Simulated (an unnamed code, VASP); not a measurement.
# Ga: VASP beside the unnamed code

```
CELL_PARAMETERS angstrom
-2.52751 2.33509 1.39673
2.33509 -2.52751 1.39673
2.98138 2.98138 -1.74915
ATOMIC_POSITIONS crystal
Ga 0.98912 0.01088 0.00000
Ga 0.76088 0.23912 0.50000
```

Alike in both runs: task single point; functional RPBE; k mesh 15 × 15 × 9; occupations fermi-dirac, width 0.1 eV; no spin polarisation.

|  | VASP | unnamed code |
| --- | --- | --- |
| version | VASP 6.6.1 | unnamed code |
| potentials or method | VASP PAW PBE potentials, release 64 (Ga_d) | plane waves (420 eV) with PAW, scalar-relativistic |
| plane-wave cutoff (eV) | 520 | 420 |
| valence electrons in the cell | 26 | 26 |

VASP gave:

* pressure (GPa): 2.2
* traceless stress, the component that is largest in VASP (GPa): 0.28

Problem. Which values does the unnamed code return?

Solution. Pressure (GPa): 2.0; traceless stress, the component that is largest in VASP (GPa): 0.26.

VASP's potentials were made for PBE, not for RPBE. The functional is the same, so the differences come from potentials, cutoffs and numerics.

How long it took:

|  | VASP | unnamed code |
| --- | --- | --- |
| wall time | not given | 10 s |
| run on | 1 core | 2 threads |
| processor | Intel Xeon 6975P-C (Granite Rapids) | Intel Xeon Platinum 8375C (Ice Lake) |
| launch command | `mpirun -np 1 vasp_std > vasp.out` | not recorded |

Each time is that of a single run on a shared host, so it is rough. A run may also have computed things that aren't shown. The unnamed code was a development build.
